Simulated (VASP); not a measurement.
# Ti3B4 (Pm-3m) in VASP: further runs

Ti3B4 is run at these levels: PBE; tasks: single point, relaxation of cell and atoms.

Everything below comes from runs of VASP 6.6.1. Logs are shortened: lines on timing, memory, paths and dates and some standing lists are left out, and cuts for length are marked.

## 1. The cell of the first run

It takes space group Pm-3m (No. 221, cubic). Conventional cell: a = 4.504 Å, b = 4.504 Å, c = 4.504 Å, α = 90.00°, β = 90.00°, γ = 90.00°. Ti (site symmetry 4/mmm) has 6 B at 2.25 Å within 3.0 Å. B (site symmetry m-3m) has 6 Ti at 2.25 Å within 3.0 Å. Within 3.0 Å of B (site symmetry 4/mmm) lie 4 Ti at 2.25 Å.

## 2. Single point, PBE

Contents of INCAR:

```
ALGO = Normal ; EDIFF = 1E-6
ENCUT = 520 ; GGA = PE
ISIF = 2 ; ISMEAR = 0
LASPH = T ; LCHARG = F
LREAL = F ; LWAVE = F
NBANDS = 33 ; NELM = 100
PREC = Accurate ; SIGMA = 0.1
```

Contents of KPOINTS:

```
k-points
0
Gamma
  8 8 8
```

Contents of POSCAR:

```
Ti3B4
1.0
    4.5036676856      0.0000000000      0.0000000000
    0.0000000000      4.5036676856      0.0000000000
    0.0000000000      0.0000000000      4.5036676856
Ti B
3 4
Direct
    0.5000000000      0.5000000000      0.0000000000
    0.0000000000      0.5000000000      0.5000000000
    0.5000000000      0.0000000000      0.5000000000
    0.5000000000      0.5000000000      0.5000000000
    0.5000000000      0.0000000000      0.0000000000
    0.0000000000      0.5000000000      0.0000000000
    0.0000000000      0.0000000000      0.5000000000
```

Potentials or basis: VASP PAW PBE potentials, release 64 (Ti_sv, B).

Launch:

```
$ cat potpaw_PBE.64/Ti_sv/POTCAR potpaw_PBE.64/B/POTCAR > POTCAR
$ mpirun -np 1 vasp_std > vasp.out
```

OUTCAR:

```text
EDIFF = 1E-6
   ENCUT = 520
   GGA = PE
   ISIF = 2
   ISMEAR = 0
   LASPH = T
   LREAL = F
   NELM = 100
   PREC = Accurate

 ion  position               nearest neighbor table
   1  0.500  0.500  0.000-   4 2.25   5 2.25   6 2.25   4 2.25   5 2.25   6 2.25
   2  0.000  0.500  0.500-   4 2.25   6 2.25   7 2.25   6 2.25   7 2.25   4 2.25
   3  0.500  0.000  0.500-   4 2.25   5 2.25   7 2.25   5 2.25   4 2.25   7 2.25
   4  0.500  0.500  0.500-   1 2.25   2 2.25   3 2.25   1 2.25   3 2.25   2 2.25
   5  0.500  0.000  0.000-   1 2.25   3 2.25   3 2.25   1 2.25
   6  0.000  0.500  0.000-   1 2.25   2 2.25   2 2.25   1 2.25
   7  0.000  0.000  0.500-   2 2.25   3 2.25   2 2.25   3 2.25

  LATTYP: Found a simple cubic cell.
 ALAT       =     4.5036676856

  Lattice vectors:

 A1 = (   4.5036676856,   0.0000000000,   0.0000000000)
 A2 = (   0.0000000000,   4.5036676856,   0.0000000000)
 A3 = (   0.0000000000,   0.0000000000,   4.5036676856)

Analysis of symmetry for initial positions (statically):
=====================================================================
 Subroutine PRICEL returns:
 Original cell was already a primitive cell.

 Routine SETGRP: Setting up the symmetry group for a
 simple cubic supercell.

 Subroutine GETGRP returns: Found 48 space group operations
 (whereof 48 operations were pure point group operations)
 out of a pool of 48 trial point group operations.

The static configuration has the point symmetry O_h .

Analysis of symmetry for dynamics (positions and initial velocities):
=====================================================================
 Subroutine PRICEL returns:
 Original cell was already a primitive cell.

 Routine SETGRP: Setting up the symmetry group for a
 simple cubic supercell.

 Subroutine GETGRP returns: Found 48 space group operations
 (whereof 48 operations were pure point group operations)
 out of a pool of 48 trial point group operations.

The dynamic configuration has the point symmetry O_h .

 Subroutine INISYM returns: Found 48 space group operations
 (whereof 48 operations are pure point group operations),
 and found     1 'primitive' translations

----------------------------------------------------------------------------------------

                                     Primitive cell

  volume of cell :      91.3480

  direct lattice vectors                    reciprocal lattice vectors
     4.503667686  0.000000000  0.000000000     0.222041249  0.000000000  0.000000000
     0.000000000  4.503667686  0.000000000     0.000000000  0.222041249  0.000000000
     0.000000000  0.000000000  4.503667686     0.000000000  0.000000000  0.222041249

  length of vectors
     4.503667686  4.503667686  4.503667686     0.222041249  0.222041249  0.222041249

  position of ions in fractional coordinates (direct lattice)
     0.500000000  0.500000000  0.000000000
     0.000000000  0.500000000  0.500000000
     0.500000000  0.000000000  0.500000000
     0.500000000  0.500000000  0.500000000
     0.500000000  0.000000000  0.000000000
     0.000000000  0.500000000  0.000000000
     0.000000000  0.000000000  0.500000000

  ion indices of the primitive-cell ions
   primitive index   ion index
                 1           1
                 2           2
                 3           3
                 4           4
                 5           5
                 6           6
                 7           7

----------------------------------------------------------------------------------------

 KPOINTS: k-points

Automatic generation of k-mesh.
 Grid dimensions read from file:
 generate k-points for:    8    8    8

 Generating k-lattice:

  Cartesian coordinates                     Fractional coordinates (reciprocal lattice)
     0.027755156  0.000000000  0.000000000     0.125000000  0.000000000  0.000000000
     0.000000000  0.027755156  0.000000000     0.000000000  0.125000000  0.000000000
     0.000000000  0.000000000  0.027755156     0.000000000  0.000000000  0.125000000

  Length of vectors
     0.027755156  0.027755156  0.027755156

  Shift w.r.t. Gamma in fractional coordinates (k-lattice)
     0.000000000  0.000000000  0.000000000

 Subroutine IBZKPT returns following result:
 ===========================================

 Found     35 irreducible k-points:

 Following reciprocal coordinates:
            Coordinates               Weight
  0.000000  0.000000  0.000000      1.000000
  0.125000  0.000000  0.000000      6.000000
  0.250000  0.000000  0.000000      6.000000
  0.375000  0.000000  0.000000      6.000000
  0.500000  0.000000  0.000000      3.000000
  0.125000  0.125000  0.000000     12.000000
[... 16 lines left out ...]
  0.375000  0.375000  0.125000     24.000000
  0.500000  0.375000  0.125000     24.000000
 [... further k-points ...]
   k-points           NKPTS =     35   k-points in BZ     NKDIM =     35   number of bands    NBANDS=     33
   number of dos      NEDOS =    301   number of ions     NIONS =      7
   total plane-waves  NPLWV =  46656
   dimension x,y,z NGX =    36 NGY =   36 NGZ =   36
   dimension x,y,z NGXF=    72 NGYF=   72 NGZF=   72
   ions per type =               3   4
   NGX,Y,Z   is equivalent  to a cutoff of  13.29, 13.29, 13.29 a.u.
   NGXF,Y,Z  is equivalent  to a cutoff of  26.58, 26.58, 26.58 a.u.
 SYSTEM =  unknown system
   PREC   = accura    normal or accurate (medium, high low for compatibility)
   ISTART =      0    job   : 0-new  1-cont  2-samecut
   ICHARG =      2    charge: 1-file 2-atom 10-const
   ISPIN  =      1    spin polarized calculation?
   LNONCOLLINEAR =      F non collinear calculations
   LSORBIT =      F    spin-orbit coupling
   LASPH  =      T    aspherical Exc in radial PAW
   ENCUT  =  520.0 eV  38.22 Ry    6.18 a.u.   8.37  8.37  8.37*2*pi/ulx,y,z
   NELM   =    100;   NELMIN=  2; NELMDL= -5     # of ELM steps
   EDIFF  = 0.1E-05   stopping-criterion for ELM
   LREAL  =      F    real-space projection
   EDIFFG = 0.1E-04   stopping-criterion for IOM
   NSW    =      0    number of steps for IOM
   IBRION =     -1    ionic relax: 0-MD 1-quasi-New 2-CG
   NFREE  =      0    steps in history (QN), initial steepest desc. (CG)
   ISIF   =      2    stress and relaxation
   ISYM   =      2    0-nonsym 1-usesym 2-fastsym
   POTIM  = 0.5000    time-step for ionic-motion
   TEBEG  =    0.0;   TEEND  =   0.0 temperature during run
   PSTRESS=    0.0 pullay stress
   NELECT =      48.0000    total number of electrons
   NUPDOWN=      -1.0000    fix difference up-down
   EMIN   =  10.00;   EMAX   =-10.00  energy-range for DOS
   EFERMI =   0.00;   METHOD = LEGACY
   ISMEAR =     0;   SIGMA  =   0.10  broadening in eV -4-tet -1-fermi 0-gaus
   EFERMI_NEDOS =   21; number of points for ismear=-14 and -15
   IALGO  =     38    algorithm
   IMIX   =      4    mixing-type and parameters
     AMIX     =   0.40;   BMIX     =  1.00
     AMIX_MAG =   1.60;   BMIX_MAG =  1.00
  volume/ion in A,a.u.               =      13.05        88.06
  Fermi-wavevector in a.u.,A,eV,Ry     =   1.321059  2.496440 23.744848  1.745197
  Thomas-Fermi vector in A             =   2.450840
   LORBIT       =      0    0 simple, 1 ext, 2 COOP (PROOUT), +10 PAW based schemes
   GGA     = PE    functional components
   LHFCALC =     F    Hartree Fock is set to
   AEXX    =    0.0000 exact exchange contribution
   IVDW    =     0    specifies the selected vdW correction
   LEPSILON=     F    determine dielectric tensor
   LRPA    =     F    only Hartree local field effects (RPA)
 non-spin polarized calculation
 Gauss-broadening in eV      SIGMA  =   0.10
  energy-cutoff  :      520.00
  volume of cell :       91.35
 maximum number of plane-waves:      2517
 NGX is ok and might be reduce to    36
   NGX = 17   NGY = 17   NGZ = 17

 number of electron      47.9999980 magnetization

 Free energy of the ion-electron system (eV)
  ---------------------------------------------------
  ext. energy  EPLUGINS =         0.00000000
  ---------------------------------------------------
  free energy    TOTEN  =       -47.21894594 eV

  energy without entropy =      -47.19718200  energy(sigma->0) =      -47.20806397

 E-fermi :   5.2580     XC(G=0): -11.0066

 val. band max:        5.2565578702   @ k =   0.3750   0.3750   0.1250
 cond. band min:       5.2652534678   @ k =   0.2500   0.2500   0.2500
 fundamental gap:      0.0086955977
 Fermi energy:         5.2580083463

 k-point     1 :       0.0000    0.0000    0.0000
  band No.  band energies     occupation
      1     -50.5398      2.00000
      2     -50.4961      2.00000
      3     -50.4961      2.00000
      4     -26.9059      2.00000
      5     -26.9059      2.00000
      6     -26.9059      2.00000
[... 25 lines left out ...]
     32       7.9244      0.00000
     33       7.9245      0.00000

 k-point     2 :       0.1250    0.0000    0.0000
  band No.  band energies     occupation
      1     -50.5384      2.00000
      2     -50.4976      2.00000
      3     -50.4961      2.00000
      4     -26.9016      2.00000
      5     -26.9016      2.00000
      6     -26.8994      2.00000
[... 25 lines left out ...]
     32       8.1405      0.00000
     33       8.2009      0.00000

 k-point     3 :       0.2500    0.0000    0.0000
  band No.  band energies     occupation
      1     -50.5343      2.00000
      2     -50.5017      2.00000
      3     -50.4962      2.00000
      4     -26.8901      2.00000
      5     -26.8901      2.00000
      6     -26.8821      2.00000
[... 25 lines left out ...]
     32       8.6411      0.00000
     33       8.6411      0.00000

 k-point     4 :       0.3750    0.0000    0.0000
  band No.  band energies     occupation
      1     -50.5288      2.00000
      2     -50.5073      2.00000
      3     -50.4962      2.00000
      4     -26.8756      2.00000
      5     -26.8756      2.00000
      6     -26.8606      2.00000
[... 673 lines left out ...]
     32       9.0069      0.00000
     33       9.4161      0.00000

 k-point    23 :       0.3750    0.3750    0.1250
  band No.  band energies     occupation
      1     -50.5193      2.00000
      2     -50.5087      2.00000
      3     -50.5045      2.00000
      4     -26.9167      2.00000
      5     -26.8797      2.00000
      6     -26.8665      2.00000
[... 25 lines left out ...]
     32       9.2874      0.00000
     33       9.5712      0.00000

 k-point    24 :       0.5000    0.3750    0.1250
  band No.  band energies     occupation
      1     -50.5160      2.00000
      2     -50.5108      2.00000
      3     -50.5057      2.00000
      4     -26.9212      2.00000
      5     -26.8753      2.00000
      6     -26.8686      2.00000
[... 25 lines left out ...]
     32       9.4569      0.00000
     33       9.6560      0.00000

 [... further k-points ...]
[... 5 lines left out ...]
  --------------------------------------------------------------------------------------
  -------------------------------------------------------------------------------------
  Total       -0.0250210     -0.0250210     -0.0250210     -0.0000000      0.0000000     -0.0000000
  in kB       -0.4388509     -0.4388509     -0.4388509     -0.0000000      0.0000000     -0.0000000
  external PRESSURE =      -0.4388509 kB  Pullay stress =       0.0000000 kB

 VOLUME and BASIS-vectors are now :
 -----------------------------------------------------------------------------
  energy-cutoff  :      520.00
  volume of cell :       91.35
      direct lattice vectors                 reciprocal lattice vectors
     4.503667686  0.000000000  0.000000000     0.222041249  0.000000000  0.000000000
     0.000000000  4.503667686  0.000000000     0.000000000  0.222041249  0.000000000
     0.000000000  0.000000000  4.503667686     0.000000000  0.000000000  0.222041249

 POSITION                                       TOTAL-FORCE (eV/Angst)
 -----------------------------------------------------------------------------------
      2.25183      2.25183      0.00000         0.000000      0.000000      0.000000
      0.00000      2.25183      2.25183         0.000000      0.000000      0.000000
      2.25183      0.00000      2.25183         0.000000      0.000000      0.000000
      2.25183      2.25183      2.25183         0.000000      0.000000      0.000000
      2.25183      0.00000      0.00000         0.000000      0.000000      0.000000
      0.00000      2.25183      0.00000         0.000000      0.000000      0.000000
      0.00000      0.00000      2.25183         0.000000      0.000000      0.000000
 -----------------------------------------------------------------------------------
    total drift:                                0.000000      0.000000      0.000000

  FREE ENERGIE OF THE ION-ELECTRON SYSTEM (eV)
  ---------------------------------------------------
  free  energy   TOTEN  =       -47.2189459435 eV

  energy  without entropy=      -47.1971820009  energy(sigma->0) =      -47.20806397
```

Run time: 94 s. Hardware: 1 thread of AMD EPYC 9R45 (Zen 5), shared host; peak memory 0.2 GiB.

What came out:

```
Free energy            : -47.2189 eV
Pressure               : 0.0 GPa
Band gap on the k mesh : zero (band 24 reaches 7.47 eV, above the bottom of band 25 at 4.63 eV)
```

## 3. Relaxation of cell and atoms, PBE

Contents of INCAR:

```
SYSTEM = Ti3B4
ALGO = Normal
EDIFF = 1E-6
EDIFFG = -0.01
ENCUT = 600
GGA = PE
IBRION = 2
ISIF = 3
ISMEAR = 0
LASPH = .True.
LCHARG = .False.
LREAL = .False.
LWAVE = .False.
NELM = 100
NSW = 100
PREC = Accurate
SIGMA = 0.1
```

Contents of KPOINTS:

```
k-points
0
Gamma
  8 8 8
  0 0 0
```

POSCAR is that of step 2.

Potentials or basis: VASP PAW PBE potentials, release 64 (Ti_sv, B).

Launch:

```
$ cat potpaw_PBE.64/Ti_sv/POTCAR potpaw_PBE.64/B/POTCAR > POTCAR
$ mpirun -np 1 vasp_std > vasp.out
```

OUTCAR:

```text
SYSTEM = Ti3B4
   EDIFF = 1E-6
   EDIFFG = -0.01
   ENCUT = 600
   GGA = PE
   IBRION = 2
   ISIF = 3
   ISMEAR = 0
   LASPH = .True.
   LREAL = .False.
   NELM = 100
   NSW = 100
   PREC = Accurate

 ion  position               nearest neighbor table
   1  0.500  0.500  0.000-   4 2.25   5 2.25   6 2.25   4 2.25   5 2.25   6 2.25
   2  0.000  0.500  0.500-   4 2.25   6 2.25   7 2.25   6 2.25   7 2.25   4 2.25
   3  0.500  0.000  0.500-   4 2.25   5 2.25   7 2.25   5 2.25   4 2.25   7 2.25
   4  0.500  0.500  0.500-   1 2.25   2 2.25   3 2.25   1 2.25   3 2.25   2 2.25
[... 958 lines left out ...]
  Total       -0.0281166     -0.0281166     -0.0281166      0.0000000     -0.0000000     -0.0000000
  in kB       -0.4931440     -0.4931440     -0.4931440      0.0000000     -0.0000000     -0.0000000
  external PRESSURE =      -0.4931440 kB  Pullay stress =       0.0000000 kB

 VOLUME and BASIS-vectors are now :
 -----------------------------------------------------------------------------
  energy-cutoff  :      600.00
  volume of cell :       91.35
      direct lattice vectors                 reciprocal lattice vectors
     4.503667686  0.000000000  0.000000000     0.222041249  0.000000000  0.000000000
     0.000000000  4.503667686  0.000000000     0.000000000  0.222041249  0.000000000
     0.000000000  0.000000000  4.503667686     0.000000000  0.000000000  0.222041249

 POSITION                                       TOTAL-FORCE (eV/Angst)
 -----------------------------------------------------------------------------------
      2.25183      2.25183      0.00000         0.000000      0.000000      0.000000
      0.00000      2.25183      2.25183         0.000000      0.000000      0.000000
      2.25183      0.00000      2.25183         0.000000      0.000000      0.000000
      2.25183      2.25183      2.25183         0.000000      0.000000      0.000000
      2.25183      0.00000      0.00000         0.000000      0.000000      0.000000
      0.00000      2.25183      0.00000         0.000000      0.000000      0.000000
      0.00000      0.00000      2.25183         0.000000      0.000000      0.000000
 -----------------------------------------------------------------------------------
    total drift:                                0.000000      0.000000      0.000000

  FREE ENERGIE OF THE ION-ELECTRON SYSTEM (eV)
  ---------------------------------------------------
  free  energy   TOTEN  =       -47.2212513134 eV

  energy  without entropy=      -47.1994870864  energy(sigma->0) =      -47.21036920

 reached required accuracy - stopping structural energy minimisation
```

Wall time 84 s (1 thread of AMD EPYC 9R45 (Zen 5), shared host); peak memory 0.22 GiB.

What came out:

- Free energy: -47.2213 eV
- Pressure after relaxing: 0.0 GPa
- Band gap on the k mesh: zero (band 24 reaches 7.47 eV, above the bottom of band 25 at 4.63 eV)

Final structure:
```
CELL_PARAMETERS angstrom
4.50367 0.00000 0.00000
0.00000 4.50367 0.00000
0.00000 0.00000 4.50367
ATOMIC_POSITIONS crystal
Ti 0.50000 0.50000 0.00000
Ti 0.00000 0.50000 0.50000
Ti 0.50000 0.00000 0.50000
B 0.50000 0.50000 0.50000
B 0.50000 0.00000 0.00000
B 0.00000 0.50000 0.00000
B 0.00000 0.00000 0.50000
```

Caveat: the relaxation stopped at its first step, so nothing moved.

## 4. Single point, PBE

This run uses another cell than the first one, of 8.52 Å³/atom, 0.653 times its volume.

Contents of INCAR:

```
ALGO = Normal
EDIFF = 1E-7
ENCUT = 520
GGA = PE
ISIF = 2
ISMEAR = 0
LASPH = T
LCHARG = F
LREAL = F
LWAVE = F
NBANDS = 33
NELM = 100
PREC = Accurate
SIGMA = 0.1
```

Contents of KPOINTS:

```
k-points
0
Gamma
  4 4 4
```

Edit POSCAR of step 3 so:

```diff
@@ -2,5 +2,5 @@
 1.0
-    4.5036676856      0.0000000000      0.0000000000
-    0.0000000000      4.5036676856      0.0000000000
-    0.0000000000      0.0000000000      4.5036676856
+    3.9070006800      0.0000000000      0.0000000000
+    0.0000000000      3.9070006800      0.0000000000
+    0.0000000000      0.0000000000      3.9070006800
 Ti B
```

Launch:

```
$ cat potpaw_PBE.64/Ti_sv/POTCAR potpaw_PBE.64/B/POTCAR > POTCAR
$ mpirun -np 1 vasp_std > vasp.out
```

Run time: 24 s. Hardware: 1 thread of AMD EPYC 9R45 (Zen 5), shared host; peak memory 0.13 GiB.

It converged, with:

| Property | Result |
| --- | --- |
| Free energy | -38.3178 eV |
| Pressure | 122.2 GPa |
| Band gap on the k mesh | zero (band 24 reaches 12.68 eV, above the bottom of band 25 at 8.20 eV) |

Levels at points of the mesh, in eV from the Fermi level:
```
           k point  band 22  band 23  band 24  band 25  band 26  band 27
(0.00, 0.00, 0.00)    -0.96     3.11     3.11     3.11     3.37     3.37
(0.50, 0.00, 0.00)    -0.98    -0.98    -0.41     1.69     1.69     2.14
(0.50, 0.50, 0.00)    -1.58    -1.41    -1.41    -0.42    -0.42    -0.23
(0.50, 0.50, 0.50)    -2.21    -2.21    -1.37    -1.37    -1.37     2.52
```

Caveat: the k points lie up to 0.40 Å⁻¹ apart.

## 5. Overview

```csv
task,cell,k mesh,cutoff (eV),gap on the mesh (eV),pressure (GPa)
single point,"a = 4.504 Å, 7 atoms",8 × 8 × 8,520,none,0.0
relaxation of cell and atoms,"relaxed from a = 4.504 Å, 7 atoms",8 × 8 × 8,600,none,0.0
single point,"a = 3.907 Å, 7 atoms",4 × 4 × 4,520,none,122.2
```

Alike in all rows: level PBE; potentials or basis VASP PAW PBE potentials, release 64 (Ti_sv, B); no spin polarisation; smearing gaussian 0.1 eV.

Caveats: some runs use coarse meshes; the relaxation stopped at its first step, so nothing moved (some runs).

Total energies depend on the potentials used, so only differences within one code and one set of settings carry meaning.
